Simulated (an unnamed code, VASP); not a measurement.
One calculation of La3Al4As, two programs

```xyz
8
Lattice="5.6464 0.0000 0.0000 0.0000 5.6464 0.0000 0.0000 0.0000 5.6464" Properties=species:S:1:pos:R:3 pbc="T T T"
La    0.0000    2.8232    2.8232
La    2.8232    0.0000    2.8232
La    2.8232    2.8232    0.0000
Al    2.8232    0.0000    0.0000
Al    0.0000    2.8232    0.0000
Al    0.0000    0.0000    2.8232
Al    2.8232    2.8232    2.8232
As    0.0000    0.0000    0.0000
```

Alike in both runs: task relaxation of cell and atoms; functional PBE; k mesh 4 × 4 × 4; occupations gaussian, width 0.1 eV; no spin polarisation.

```csv
,VASP,unnamed code
version,VASP 6.6.1,unnamed code
potentials or method,"VASP PAW PBE potentials, release 64 (La, Al, As), cutoff 600 eV","scalar-relativistic, plane waves, PAW"
valence electrons in the cell,50,60
```

```tsv
	VASP	unnamed code	unnamed code less VASP
gap on the k mesh at the Fermi level, each at its own relaxed structure (eV)	none	none	-
relaxed volume (Å³/atom)	29.82	29.95	+0.132
relaxed length of the cell vector where the two differ most in proportion (Å)	6.202	6.211	+0.0091
```

A gap of «none» marks a metal or a gap that the smearing closes. VASP's potentials hold 50 valence electrons a cell and the unnamed code's 60, so a difference there can come from the potentials and not from the codes.

Neither program's run includes spin-orbit coupling. Noted on VASP's run: the volume moved by over 15 %.

Time and hardware:

- unnamed code: 42 s of wall time on 1 thread of an Intel Xeon Platinum 8488C (Sapphire Rapids), started by `dft run input.yaml --threads 1 --pin off --max-ram 2048MiB --backend cpu --events-out ev --progress --plain --runs-dir out`.

Each time is that of a single run on a host shared with other jobs, which can slow it. The unnamed code's time covers its whole relaxation, of 7 steps. The unnamed code was a development build.
